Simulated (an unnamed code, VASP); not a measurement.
## NaZr12 in VASP and in the unnamed code

```xyz
13
Lattice="6.4600 0.0000 0.0000 -4.8450 8.3918 0.0000 0.0000 0.0000 5.1454" Properties=species:S:1:pos:R:3 pbc="T T T"
Zr    0.1038    0.1353    0.1146
Zr    0.1837    1.8614    2.8866
Zr   -1.6891    2.2915    0.8665
Zr   -1.5490    5.3002    1.8098
Zr   -3.4213    5.7321   -0.2112
Zr   -3.3406    7.4575    2.5599
Zr    3.1630   -0.1763    0.1402
Zr    3.0048    1.7510    2.9459
Zr    1.5823    2.8960    0.2231
Zr    1.6421    4.6946    2.4533
Zr    0.2192    5.8394   -0.2692
Zr    0.0639    7.7663    2.5357
Na   -1.6180    3.7968    3.9118
```

Alike in both runs: functional PBE; dispersion D3(BJ); k mesh 4 × 3 × 4; occupations gaussian, width 0.05 eV; no spin polarisation.

The unnamed code relaxed the structure, and its values are those at the end. VASP's run is a single point on that final structure, the one shown.

```csv
,VASP,unnamed code
version,VASP 6.6.1,unnamed code
potentials or method,"VASP PAW PBE potentials, release 64 (Zr_sv, Na_pv)","scalar-relativistic, plane waves, PAW"
plane-wave cutoff (eV),520,420
valence electrons in the cell,151,153
```

```csv
,VASP,unnamed code,unnamed code less VASP
rms of the force components (eV/Å),0.003,0.003,-0.0004
```

VASP's potentials hold 151 valence electrons a cell and the unnamed code's 153, so a difference there can come from the potentials and not from the codes.

Run times:

|  | VASP | unnamed code |
| --- | --- | --- |
| wall time | not given | 225 s |
| run on | 4 cores (one MPI rank each) | 4 threads |
| processor | AMD EPYC 7R43 (Zen 3) | Arm Neoverse V1 |
| launch command | `mpirun -np 4 vasp_std > vasp.out` | `dft run input.yaml --threads 4 --pin off --max-ram 10240MiB --backend cpu --events-out ev --progress --plain --runs-dir out` |

Each run was timed once on a host shared with other jobs, which can slow it. The unnamed code's time covers its whole relaxation, of 12 steps. The unnamed code was a development build.
